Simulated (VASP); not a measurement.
Here is a VASP 6.6.1 calculation.

The input POSCAR:

```
CaSe
1.0
    5.0056779919      0.0000000000      0.0000000000
   -2.5028389960      4.3350443042      0.0000000000
    0.0000000000      0.0000000000      5.8755389764
Ca Se
2 2
Direct
    0.3333333333      0.6666666667      0.2500000000
    0.6666666667      0.3333333333      0.7500000000
    0.6666666667      0.3333333333      0.2500000000
    0.3333333333      0.6666666667      0.7500000000
```

The input INCAR.step1:

```
  PREC = Accurate
  ENCUT = 520
  EDIFF = 1E-5
  ISMEAR = 0
  SIGMA = 0.01
  LREAL = False
  LASPH = True
  NELM = 80
  ALGO = Normal
  ISIF = 2
  LWAVE = True
  LCHARG = False
  NBANDS = 24
  GGA = PE
  KPAR = 2
```

INCAR.step2

```
  PREC = Accurate
  ENCUT = 520
  EDIFF = 1E-6
  ISMEAR = 0
  SIGMA = 0.01
  LREAL = False
  LASPH = True
  NELM = 80
  ALGO = Normal
  ISIF = 2
  LWAVE = False
  LCHARG = False
  GGA = PE
  LHFCALC = True
  AEXX = 0.1
  HFSCREEN = 0.5
  PRECFOCK = Normal
  NBANDS = 24
  ISTART = 1
  KPAR = 2
```

Contents of KPOINTS:

```
Automatic mesh
0
Gamma
  6 6 2
```

Potentials or basis: VASP PAW PBE potentials, release 64 (Ca_sv, Se).

The run is started by

```console
$ cat potpaw_PBE.64/Ca_sv/POTCAR potpaw_PBE.64/Se/POTCAR > POTCAR
$ cp INCAR.step1 INCAR
$ mpirun -np 2 vasp_std > vasp.out
$ cp INCAR.step2 INCAR
$ mpirun -np 2 vasp_std > vasp.out
```

Predict the pressure.

0.7 GPa.

Predict the band gap on the k mesh.

2.64 eV (least direct gap 2.73 eV).

Stress tensor (GPa, compression positive):
```
0.49 0.00 0.00
0.00 0.49 0.00
0.00 0.00 1.01
```

Caveat: the k points lie up to 0.53 Å⁻¹ apart; the PAW data sets were made with another functional, which shifts forces and pressure a little. A k mesh can miss the band edges.

Time and hardware: the VASP run behind this (4 atoms in its input) needed 36 min of wall time on 2 MPI ranks of Intel Xeon Platinum 8375C (Ice Lake). The host was shared with other jobs.
